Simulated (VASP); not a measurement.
Runs of VASP 6.6.1 on Te2Mo. The structure is that of space group P-6m2 (No. 187), or close to it. The cells are those of the table. 

| cell | gap on the mesh (eV) | largest force (eV/Å) |
| --- | --- | --- |
| a = 3.293, b = 3.293, c = 17.959 Å, angles 90.0, 90.0, 120.0°, 3 atoms | 0.94 | 0.47 |
| a = 3.380, b = 3.380, c = 17.959 Å, angles 90.0, 90.0, 120.0°, 3 atoms | 1.17 | 0.09 |
| a = 3.467, b = 3.467, c = 16.645 Å, angles 90.0, 90.0, 120.0°, 3 atoms | 1.12 | 1.55 |
| a = 3.380, b = 3.380, c = 17.083 Å, angles 90.0, 90.0, 120.0°, 3 atoms | (b) | 1.37 |
| a = 3.467, b = 3.467, c = 17.083 Å, angles 90.0, 90.0, 120.0°, 3 atoms | (a) | 0.76 |

Alike in all rows: task single point; level LDA; potentials or basis VASP PAW LDA potentials, release 64 (Te, Mo_sv); no spin polarisation; k mesh 9 × 9 × 2; cutoff (eV) 500; smearing gaussian 0.05 eV.

Task: Fill in the values left out.

Result: (a) 1.18; (b) 1.39.

Caveats: there is no dipole correction, which matters where the two faces differ; spin-orbit coupling is left out, which moves the levels of the heavy elements.

A k mesh can miss the band edges, and the runs leave out spin-orbit coupling on Mo, Te.

Timing: 5 timed runs behind this (LDA single point; inputs of 3 atoms) took 1.7 to 3.9 min of wall time each (median 2.9 min), on one MPI rank of Intel Xeon (Emerald Rapids) or Intel Xeon 8481C. Launch command: `mpirun -np 1 vasp_std > vasp.out`. The hosts were shared with other jobs, which can slow a run.
